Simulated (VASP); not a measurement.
# GaP (F-43m) in VASP: further runs

The runs below take GaP through single point, with PBE.

Program: VASP 6.6.1. These are calculated values, not measurements. Logs are shortened: lines on timing, memory, paths and dates and some standing lists are left out, and cuts for length are marked.

## Step 1: The cell of the first run

Symmetry: F-43m, No. 216, cubic system. Conventional cell: a = 5.505 Å, b = 5.505 Å, c = 5.505 Å, α = 90.00°, β = 90.00°, γ = 90.00°. Within 3.1 Å of Ga (site symmetry -43m) lie 4 P at 2.38 Å. P (site symmetry -43m) has 4 Ga at 2.38 Å within 3.1 Å.

## Step 2: Single point, PBE

Contents of INCAR:

```
ALGO = Normal
EDIFF = 1E-6
ENCUT = 500
GGA = PE
GGA_COMPAT = F
ISIF = 2
ISMEAR = 0
LASPH = T
LCHARG = F
LREAL = F
LWAVE = F
NBANDS = 16
NELM = 120
PREC = Accurate
SIGMA = 0.02
```

Contents of KPOINTS:

```
k-points
0
Gamma
  8 8 8
```

Contents of POSCAR:

```
GaP
1.0
    0.0000000000      2.7525584882      2.7525584882
    2.7525584882      0.0000000000      2.7525584882
    2.7525584882      2.7525584882      0.0000000000
Ga P
1 1
Direct
    0.0000000000      0.0000000000      0.0000000000
    0.7500000000      0.7500000000      0.7500000000
```

Potentials or basis: VASP PAW PBE potentials, release 64 (Ga_d, P).

Started as:

```bash
> cat potpaw_PBE.64/Ga_d/POTCAR potpaw_PBE.64/P/POTCAR > POTCAR
> mpirun -np 1 vasp_std > vasp.out
```

OUTCAR:

```text
EDIFF = 1E-6
   ENCUT = 500
   GGA = PE
   ISIF = 2
   ISMEAR = 0
   LASPH = T
   LREAL = F
   NELM = 120
   PREC = Accurate

 ion  position               nearest neighbor table
   1  0.000  0.000  0.000-   2 2.38   2 2.38   2 2.38   2 2.38
   2  0.750  0.750  0.750-   1 2.38   1 2.38   1 2.38   1 2.38

  LATTYP: Found a face centered cubic cell.
 ALAT       =     5.5051169764

  Lattice vectors:

 A1 = (   0.0000000000,   2.7525584882,   2.7525584882)
 A2 = (   2.7525584882,   0.0000000000,   2.7525584882)
 A3 = (   2.7525584882,   2.7525584882,   0.0000000000)

Analysis of symmetry for initial positions (statically):
=====================================================================
 Subroutine PRICEL returns:
 Original cell was already a primitive cell.

 Routine SETGRP: Setting up the symmetry group for a
 face centered cubic supercell.

 Subroutine GETGRP returns: Found 24 space group operations
 (whereof 24 operations were pure point group operations)
 out of a pool of 48 trial point group operations.

The static configuration has the point symmetry T_d .

Analysis of symmetry for dynamics (positions and initial velocities):
=====================================================================
 Subroutine PRICEL returns:
 Original cell was already a primitive cell.

 Routine SETGRP: Setting up the symmetry group for a
 face centered cubic supercell.

 Subroutine GETGRP returns: Found 24 space group operations
 (whereof 24 operations were pure point group operations)
 out of a pool of 48 trial point group operations.

The dynamic configuration has the point symmetry T_d .

 Subroutine INISYM returns: Found 24 space group operations
 (whereof 24 operations are pure point group operations),
 and found     1 'primitive' translations

----------------------------------------------------------------------------------------

                                     Primitive cell

  volume of cell :      41.7099

  direct lattice vectors                    reciprocal lattice vectors
     0.000000000  2.752558488  2.752558488    -0.181649183  0.181649183  0.181649183
     2.752558488  0.000000000  2.752558488     0.181649183 -0.181649183  0.181649183
     2.752558488  2.752558488  0.000000000     0.181649183  0.181649183 -0.181649183

  length of vectors
     3.892705545  3.892705545  3.892705545     0.314625614  0.314625614  0.314625614

  position of ions in fractional coordinates (direct lattice)
     0.000000000  0.000000000  0.000000000
[... 77 lines left out ...]
   NELM   =    120;   NELMIN=  2; NELMDL= -5     # of ELM steps
   EDIFF  = 0.1E-05   stopping-criterion for ELM
   LREAL  =      F    real-space projection
   EDIFFG = 0.1E-04   stopping-criterion for IOM
   NSW    =      0    number of steps for IOM
   IBRION =     -1    ionic relax: 0-MD 1-quasi-New 2-CG
   NFREE  =      0    steps in history (QN), initial steepest desc. (CG)
   ISIF   =      2    stress and relaxation
   ISYM   =      2    0-nonsym 1-usesym 2-fastsym
   POTIM  = 0.5000    time-step for ionic-motion
   TEBEG  =    0.0;   TEEND  =   0.0 temperature during run
   PSTRESS=    0.0 pullay stress
   NELECT =      18.0000    total number of electrons
   NUPDOWN=      -1.0000    fix difference up-down
   EMIN   =  10.00;   EMAX   =-10.00  energy-range for DOS
   EFERMI =   0.00;   METHOD = LEGACY
   ISMEAR =     0;   SIGMA  =   0.02  broadening in eV -4-tet -1-fermi 0-gaus
   EFERMI_NEDOS =   21; number of points for ismear=-14 and -15
   IALGO  =     38    algorithm
   IMIX   =      4    mixing-type and parameters
     AMIX     =   0.40;   BMIX     =  1.00
     AMIX_MAG =   1.60;   BMIX_MAG =  1.00
  volume/ion in A,a.u.               =      20.85       140.74
  Fermi-wavevector in a.u.,A,eV,Ry     =   1.237141  2.337857 20.823951  1.530517
  Thomas-Fermi vector in A             =   2.371720
   LORBIT       =      0    0 simple, 1 ext, 2 COOP (PROOUT), +10 PAW based schemes
   GGA     = PE    functional components
   LHFCALC =     F    Hartree Fock is set to
   AEXX    =    0.0000 exact exchange contribution
   IVDW    =     0    specifies the selected vdW correction
   LEPSILON=     F    determine dielectric tensor
   LRPA    =     F    only Hartree local field effects (RPA)
 non-spin polarized calculation
 Gauss-broadening in eV      SIGMA  =   0.02
  energy-cutoff  :      500.00
  volume of cell :       41.71
 maximum number of plane-waves:      1067
   NGX = 15   NGY = 15   NGZ = 15

 number of electron      18.0000010 magnetization

 Free energy of the ion-electron system (eV)
  ---------------------------------------------------
  ext. energy  EPLUGINS =         0.00000000
  ---------------------------------------------------
  free energy    TOTEN  =        -9.12545983 eV

  energy without entropy =       -9.12545983  energy(sigma->0) =       -9.12545983

 E-fermi :   4.5078     XC(G=0):  -9.6974

 val. band max:        4.3517781126   @ k =   0.0000   0.0000   0.0000
 cond. band min:       5.9316016439   @ k =   0.0000   0.0000   0.0000
 fundamental gap:      1.5798235313
 Fermi energy:         4.5077977024

 k-point     1 :       0.0000    0.0000    0.0000
  band No.  band energies     occupation
      1     -10.1519      2.00000
      2     -10.1519      2.00000
      3     -10.1519      2.00000
      4     -10.0610      2.00000
      5     -10.0610      2.00000
      6      -7.9190      2.00000
[... 433 lines left out ...]
      3     -10.1130      2.00000
      4     -10.0654      2.00000
      5     -10.0544      2.00000
      6      -5.5609      2.00000
[... 8 lines left out ...]
     15      16.2467      0.00000
     16      16.6887      0.00000

 [... further k-points ...]

------------------------ aborting loop because EDIFF is reached ----------------------------------------

  FORCE on cell =-STRESS in cart. coord.  units (eV):
  Direction    XX          YY          ZZ          XY          YZ          ZX
  --------------------------------------------------------------------------------------
  -------------------------------------------------------------------------------------
  Total       -0.0099133     -0.0099133     -0.0099133      0.0000000     -0.0000000      0.0000000
  in kB       -0.3807948     -0.3807948     -0.3807948      0.0000000     -0.0000000      0.0000000
  external PRESSURE =      -0.3807948 kB  Pullay stress =       0.0000000 kB

 VOLUME and BASIS-vectors are now :
 -----------------------------------------------------------------------------
  energy-cutoff  :      500.00
  volume of cell :       41.71
      direct lattice vectors                 reciprocal lattice vectors
     0.000000000  2.752558488  2.752558488    -0.181649183  0.181649183  0.181649183
     2.752558488  0.000000000  2.752558488     0.181649183 -0.181649183  0.181649183
     2.752558488  2.752558488  0.000000000     0.181649183  0.181649183 -0.181649183

 POSITION                                       TOTAL-FORCE (eV/Angst)
 -----------------------------------------------------------------------------------
      0.00000      0.00000      0.00000         0.000000      0.000000      0.000000
      4.12884      4.12884      4.12884        -0.000000     -0.000000     -0.000000
 -----------------------------------------------------------------------------------
    total drift:                               -0.000001     -0.000001     -0.000001

  FREE ENERGIE OF THE ION-ELECTRON SYSTEM (eV)
  ---------------------------------------------------
  free  energy   TOTEN  =        -9.1254598317 eV

  energy  without entropy=       -9.1254598317  energy(sigma->0) =       -9.12545983
```

OSZICAR:

```text
N       E                     dE             d eps       ncg     rms          rms(c)
DAV:   1     0.786606475103E+02    0.78661E+02   -0.88955E+03   960   0.156E+03
DAV:   2    -0.318703182154E+01   -0.81848E+02   -0.77353E+02  1088   0.306E+02
DAV:   3    -0.928668295952E+01   -0.60997E+01   -0.60790E+01  1152   0.649E+01
DAV:   4    -0.938432254863E+01   -0.97640E-01   -0.97617E-01  1160   0.885E+00
DAV:   5    -0.938636392234E+01   -0.20414E-02   -0.20413E-02  1144   0.115E+00    0.411E+00
DAV:   6    -0.914938993069E+01    0.23697E+00   -0.37638E-01  1456   0.101E+01    0.270E+00
DAV:   7    -0.912456279559E+01    0.24827E-01   -0.89797E-02  1224   0.197E+00    0.109E+00
DAV:   8    -0.912490432037E+01   -0.34152E-03   -0.12981E-02  1080   0.136E+00    0.176E-01
DAV:   9    -0.912530897499E+01   -0.40465E-03   -0.13138E-03  1184   0.505E-01    0.821E-02
DAV:  10    -0.912538599841E+01   -0.77023E-04   -0.11312E-04  1440   0.110E-01    0.414E-02
DAV:  11    -0.912546020719E+01   -0.74209E-04   -0.10252E-04  1112   0.831E-02    0.504E-03
DAV:  12    -0.912545983172E+01    0.37548E-06   -0.28619E-06  1088   0.214E-02
   1 F= -.91254598E+01 E0= -.91254598E+01  d E =-.246097E-30
```

stdout:

```text
POSCAR found type information on POSCAR GaP
 POSCAR found :  2 types and       2 ions
 scaLAPACK will be used
 LDA part: xc-table for (Slater+PW92), standard interpolation
 POSCAR, INCAR and KPOINTS ok, starting setup
 FFT: planning ... GRIDC
 FFT: planning ... GRID_SOFT
 FFT: planning ... GRID
 WAVECAR not read
 entering main loop
```

It took 13 s on 1 thread of Intel Xeon 8259CL, shared host; peak memory 0.16 GiB.

What came out:

* Free energy: -9.1255 eV
* Pressure: 0.0 GPa
* Band gap on the k mesh: 1.58 eV

A k mesh can miss the band edges.

## Step 3: Single point, PBE

Contents of INCAR:

```
SYSTEM = GaP
ALGO = Normal
EDIFF = 1E-6
ENCUT = 500
GGA = PE
GGA_COMPAT = .FALSE.
ISIF = 2
ISMEAR = 0
LASPH = .TRUE.
LCHARG = .FALSE.
LREAL = .FALSE.
LWAVE = .FALSE.
NBANDS = 16
NELM = 120
PREC = Accurate
SIGMA = 0.01
```

Contents of KPOINTS:

```
k-points
0
G
  8 8 8
  0 0 0
```

POSCAR is that of step 2.

Potentials or basis: VASP PAW PBE potentials, release 64 (Ga_d, P).

Started as:

```bash
> cat potpaw_PBE.64/Ga_d/POTCAR potpaw_PBE.64/P/POTCAR > POTCAR
> mpirun -np 1 vasp_std > vasp.out
```

It took 16 s on 1 thread of Intel Xeon 8259CL, shared host; peak memory 0.16 GiB.

It converged, with:

```
Free energy            : -9.1255 eV
Pressure               : 0.0 GPa
Band gap on the k mesh : 1.58 eV
```

Levels at points of the mesh, in eV from the valence-band top:
| k point | band 7 | band 8 | band 9 | band 10 | band 11 | band 12 |
| --- | --- | --- | --- | --- | --- | --- |
| (0.00, 0.00, 0.00) | 0.00 | 0.00 | 0.00 | 1.58 | 3.90 | 3.90 |
| (0.50, 0.00, 0.00) | -6.46 | -1.07 | -1.07 | 1.58 | 4.73 | 4.73 |
| (0.50, 0.50, 0.00) | -6.61 | -2.58 | -2.58 | 1.72 | 1.85 | 10.37 |

A k mesh can miss the band edges.
